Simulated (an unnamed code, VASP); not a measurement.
# Bi2Se3: VASP beside the unnamed code

```
Bi Se
1.0
     2.06503    1.19224    9.50824
    -2.06503    1.19224    9.50824
     0.00000   -2.38449    9.50824
Bi Se
2 3
Direct
  0.40036 0.40036 0.40036
  0.59964 0.59964 0.59964
  0.00000 0.00000 0.00000
  0.21125 0.21125 0.21125
  0.78875 0.78875 0.78875
```

Alike in both runs: functional PBEsol; k mesh 6 × 6 × 6; occupations gaussian, width 0.02 eV; no spin polarisation.

The unnamed code relaxed the structure, and its values are those at the end. VASP's run is a single point on that final structure, the one shown.

|  | VASP | unnamed code |
| --- | --- | --- |
| version | VASP 6.6.1 | unnamed code |
| potentials or method | VASP PAW PBE potentials, release 64 (Bi_d, Se) | scalar-relativistic, plane waves, PAW |
| plane-wave cutoff (eV) | 520 | 420 |
| valence electrons in the cell | 48 | 78 |

|  | VASP | unnamed code | unnamed code less VASP |
| --- | --- | --- | --- |
| gap on the k mesh at the Fermi level (eV) | 0.11 | 0.11 | +0.002 |
| least direct gap on the mesh (eV) | 0.11 | 0.11 | +0.002 |
| pressure (GPa) | 0.0 | 0.0 | -0.05 |
| rms of the force components (eV/Å) | 0.008 | 0.000 | -0.0076 |

VASP's potentials were made for PBE, not for PBEsol. The functional is the same, so the differences come from potentials, cutoffs and numerics. VASP's potentials hold 48 valence electrons a cell and the unnamed code's 78, so a difference there can come from the potentials and not from the codes.

Neither program's run includes spin-orbit coupling.

Cost of the runs:

|  | VASP | unnamed code |
| --- | --- | --- |
| wall time | not given | 24 s |
| run on | 1 core | 2 threads |
| processor | Intel Xeon 8259CL | AMD EPYC 9R45 (Zen 5) |
| launch command | `mpirun -np 1 vasp_std > vasp.out` | `dft run input.yaml --threads 2 --pin off --max-ram 5120MiB --backend cpu --events-out ev --progress --plain --runs-dir out` |

Each run was timed once on a host shared with other jobs, which can slow it. The unnamed code's time covers its whole relaxation, of 10 steps. The unnamed code was a development build. These times show the scale of the cost.
